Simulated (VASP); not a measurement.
# K2Pt in VASP: notebook, part 2 of 2

VASP 6.6.1.

**4. Single point, LDA (strain -0.030 along x and y, -0.030 along z)**

File INCAR:

```
ALGO     = Normal         # electronic algorithm
EDIFF    = 1E-6           # SCF threshold, eV
ENCUT    = 500            # plane-wave cutoff, eV
GGA_COMPAT= False        
ISIF     = 2              # what is computed and relaxed
ISMEAR   = 0              # smearing method
LASPH    = True           # aspherical terms in the spheres
LCHARG   = False          # write CHGCAR
LREAL    = False          # projectors in reciprocal space
LWAVE    = False          # write WAVECAR
NBANDS   = 21             # bands
NELM     = 120            # most SCF steps
PREC     = Accurate       # precision mode
SIGMA    = 0.05           # smearing width, eV
```

File KPOINTS:

```
k-points
0
Gamma
  6 6 6
```

File POSCAR:

```
K2Pt
1.0
    0.0000000000      3.6680192458      3.6680192458
    3.6680192458      0.0000000000      3.6680192458
    3.6680192458      3.6680192458      0.0000000000
K Pt
2 1
Direct
    0.7500000000      0.7500000000      0.7500000000
    0.2500000000      0.2500000000      0.2500000000
    0.0000000000      0.0000000000      0.0000000000
```

The run is started by

```bash
cat potpaw_LDA.64/K_sv/POTCAR potpaw_LDA.64/Pt/POTCAR > POTCAR
mpirun -np 1 vasp_std > vasp.out
```

Wall time 22 s (1 thread of Intel Xeon 8481C, shared host); peak memory 0.21 GiB.

Results (log left out):

```
Free energy            : -9.5189 eV
Pressure               : -0.4 GPa
Band gap on the k mesh : 1.48 eV (least direct gap 1.55 eV)
```

Levels at points of the mesh, in eV from the valence-band top:
| k point | band 11 | band 12 | band 13 | band 14 | band 15 | band 16 | band 17 | band 18 |
| --- | --- | --- | --- | --- | --- | --- | --- | --- |
| (0.00, 0.00, 0.00) | -0.24 | -0.03 | -0.03 | -0.03 | 3.58 | 3.58 | 3.58 | 6.01 |
| (0.50, 0.00, 0.00) | -0.17 | -0.14 | -0.07 | -0.07 | 1.48 | 4.39 | 4.39 | 6.36 |
| (0.50, 0.50, 0.00) | -0.36 | -0.06 | -0.06 | 0.00 | 1.68 | 3.97 | 4.54 | 4.54 |

Caveat: the cell differs from its parent crystal (strain -0.030 along x and y, -0.030 along z); spin-orbit coupling is left out, which moves the levels of the heavy elements. A k mesh can miss the band edges.

**5. Single point, LDA (strain +0.000 along x and y, -0.015 along z)**

File INCAR:

```
SYSTEM = K2Pt
PREC = Accurate
ENCUT = 500
EDIFF = 1E-6
ISMEAR = 0
SIGMA = 0.05
LREAL = .FALSE.
LASPH = .TRUE.
NELM = 120
ALGO = Normal
ISIF = 2
LWAVE = .FALSE.
LCHARG = .TRUE.
GGA = CA
LELF = .TRUE.
LVHAR = .TRUE.
NBANDS = 21
GGA_COMPAT = .FALSE.
```

File KPOINTS:

```
regular mesh
0
G
  6 6 6
  0 0 0
```

File POSCAR:

```
K2Pt
1.0
    0.0000000000      3.7814631400      3.7247411929
    3.7814631400      0.0000000000      3.7247411929
    3.7814631400      3.7814631400      0.0000000000
K Pt
2 1
Direct
    0.7500000000      0.7500000000      0.7500000000
    0.2500000000      0.2500000000      0.2500000000
    0.0000000000      0.0000000000      0.0000000000
```

Potentials or basis: VASP PAW LDA potentials, release 64 (K_sv, Pt).

The run is started by

```bash
cat potpaw_LDA.64/K_sv/POTCAR potpaw_LDA.64/Pt/POTCAR > POTCAR
mpirun -np 1 vasp_std > vasp.out
```

OUTCAR:

```text
SYSTEM = K2Pt
   PREC = Accurate
   ENCUT = 500
   EDIFF = 1E-6
   ISMEAR = 0
   LREAL = .FALSE.
   LASPH = .TRUE.
   NELM = 120
   ISIF = 2
   GGA = CA

 ion  position               nearest neighbor table
   1  0.750  0.750  0.750-   3 3.26   3 3.26   3 3.26   3 3.26   2 3.72   2 3.72   2 3.78   2 3.78
                             2 3.78   2 3.78
   2  0.250  0.250  0.250-   3 3.26   3 3.26   3 3.26   3 3.26   1 3.72   1 3.72   1 3.78   1 3.78
                             1 3.78   1 3.78
   3  0.000  0.000  0.000-   1 3.26   1 3.26   1 3.26   1 3.26   2 3.26   2 3.26   2 3.26   2 3.26

  LATTYP: Found a body centered tetragonal cell.
 ALAT       =     5.3477964582
 C/A-ratio  =     1.3930003589

  Lattice vectors:

 A1 = (   0.0000000000,  -3.7814631400,  -3.7247411929)
 A2 = (   0.0000000000,   3.7814631400,  -3.7247411929)
 A3 = (   3.7814631400,   0.0000000000,   3.7247411929)

Analysis of symmetry for initial positions (statically):
=====================================================================
 Subroutine PRICEL returns:
 Original cell was already a primitive cell.

 Routine SETGRP: Setting up the symmetry group for a
 body centered tetragonal supercell.

[... 168 lines left out ...]
 E-fermi :   0.3832     XC(G=0):  -8.0861

 val. band max:        0.1069689669   @ k =   0.5000   0.0000   0.5000
 cond. band min:       1.4473971851   @ k =   0.5000  -0.0000   0.0000
 fundamental gap:      1.3404282182
 Fermi energy:         0.3831844272

 k-point     1 :       0.0000    0.0000    0.0000
  band No.  band energies     occupation
      1     -29.1880      2.00000
      2     -29.1129      2.00000
      3     -13.0613      2.00000
      4     -13.0284      2.00000
      5     -13.0284      2.00000
      6     -12.8003      2.00000
[... 565 lines left out ...]
     20       6.4019      0.00000
     21       7.0797      0.00000

 [... further k-points ...]

------------------------ aborting loop because EDIFF is reached ----------------------------------------

  FORCE on cell =-STRESS in cart. coord.  units (eV):
  Direction    XX          YY          ZZ          XY          YZ          ZX
  --------------------------------------------------------------------------------------
  -------------------------------------------------------------------------------------
  Total       -1.1418078     -1.1418078     -0.9274681      0.0000000     -0.0000000      0.0000000
  in kB      -17.1734579    -17.1734579    -13.9496625      0.0000000     -0.0000000      0.0000000
  external PRESSURE =     -16.0988595 kB  Pullay stress =       0.0000000 kB

 VOLUME and BASIS-vectors are now :
 -----------------------------------------------------------------------------
  energy-cutoff  :      500.00
  volume of cell :      106.52
      direct lattice vectors                 reciprocal lattice vectors
     0.000000000  3.781463140  3.724741193    -0.132223952  0.132223952  0.134237515
     3.781463140  0.000000000  3.724741193     0.132223952 -0.132223952  0.134237515
     3.781463140  3.781463140  0.000000000     0.132223952  0.132223952 -0.134237515

 POSITION                                       TOTAL-FORCE (eV/Angst)
 -----------------------------------------------------------------------------------
      5.67219      5.67219      5.58711         0.000000      0.000000      0.000000
      1.89073      1.89073      1.86237        -0.000000      0.000000     -0.000000
      0.00000      0.00000      0.00000         0.000000     -0.000000     -0.000000
 -----------------------------------------------------------------------------------
    total drift:                               -0.000000     -0.000000      0.000000

  FREE ENERGIE OF THE ION-ELECTRON SYSTEM (eV)
  ---------------------------------------------------
  free  energy   TOTEN  =        -9.4694571379 eV

  energy  without entropy=       -9.4694571379  energy(sigma->0) =       -9.46945714
```

OSZICAR:

```text
N       E                     dE             d eps       ncg     rms          rms(c)
DAV:   1     0.192884099731E+03    0.19288E+03   -0.12560E+04  1260   0.114E+03
DAV:   2     0.391104713605E+01   -0.18897E+03   -0.17886E+03  1490   0.336E+02
DAV:   3    -0.938996672171E+01   -0.13301E+02   -0.13178E+02  2131   0.687E+01
DAV:   4    -0.101148250253E+02   -0.72486E+00   -0.72386E+00  1907   0.125E+01
DAV:   5    -0.101348912452E+02   -0.20066E-01   -0.20065E-01  1860   0.158E+00    0.582E+00
DAV:   6    -0.958254834302E+01    0.55234E+00   -0.21320E+00  1439   0.575E+00    0.534E+00
DAV:   7    -0.950722938425E+01    0.75319E-01   -0.25972E-01  2060   0.245E+00    0.327E+00
DAV:   8    -0.946750144638E+01    0.39728E-01   -0.98127E-02  1390   0.159E+00    0.428E-01
DAV:   9    -0.946878963003E+01   -0.12882E-02   -0.80443E-03  1926   0.390E-01    0.198E-01
DAV:  10    -0.946933536295E+01   -0.54573E-03   -0.51406E-04  1405   0.134E-01    0.506E-02
DAV:  11    -0.946945445681E+01   -0.11909E-03   -0.30360E-04  1690   0.818E-02    0.277E-02
DAV:  12    -0.946945923568E+01   -0.47789E-05   -0.10625E-04  1324   0.365E-02    0.115E-02
DAV:  13    -0.946945856305E+01    0.67263E-06   -0.45023E-05  1283   0.246E-02    0.692E-03
DAV:  14    -0.946945713493E+01    0.14281E-05   -0.54186E-06  1270   0.996E-03    0.200E-03
DAV:  15    -0.946945713791E+01   -0.29740E-08   -0.13459E-07   930   0.205E-03
   1 F= -.94694571E+01 E0= -.94694571E+01  d E =-.159152E-16
```

Wall time 40 s (1 thread of Intel Xeon 8481C, shared host); peak memory 0.23 GiB.

What came out:

| Quantity | Value |
| --- | --- |
| Free energy | -9.4695 eV |
| Pressure | -1.6 GPa |
| Band gap on the k mesh | 1.34 eV (least direct gap 1.41 eV) |

Stress tensor (GPa, compression positive):
```
-1.72  0.00  0.00
 0.00 -1.72  0.00
 0.00  0.00 -1.39
```

Caveat: the cell differs from its parent crystal (strain +0.000 along x and y, -0.015 along z); spin-orbit coupling is left out, which moves the levels of the heavy elements.

**6. The runs side by side**

```tsv
cell	gap on the mesh (eV)	pressure (GPa)
a = 5.308, b = 5.308, c = 5.268 Å, angles 60.3, 60.3, 59.5°, 3 atoms	1.36	-1.4
a = 5.268, b = 5.268, c = 5.187 Å, angles 60.5, 60.5, 59.0°, 3 atoms	1.41	-0.9
a = 5.187 Å, angles 60.0°, 3 atoms	1.48	-0.4
a = 5.308, b = 5.308, c = 5.348 Å, angles 59.8, 59.8, 60.5°, 3 atoms	1.34	-1.6
```

Alike in all rows: task single point; level LDA; potentials or basis VASP PAW LDA potentials, release 64 (K_sv, Pt); no spin polarisation; k mesh 6 × 6 × 6; cutoff (eV) 500; smearing gaussian 0.05 eV.

Caveats: spin-orbit coupling is left out, which moves the levels of the heavy elements.

Absolute energies hang on the potentials; compare differences alone.
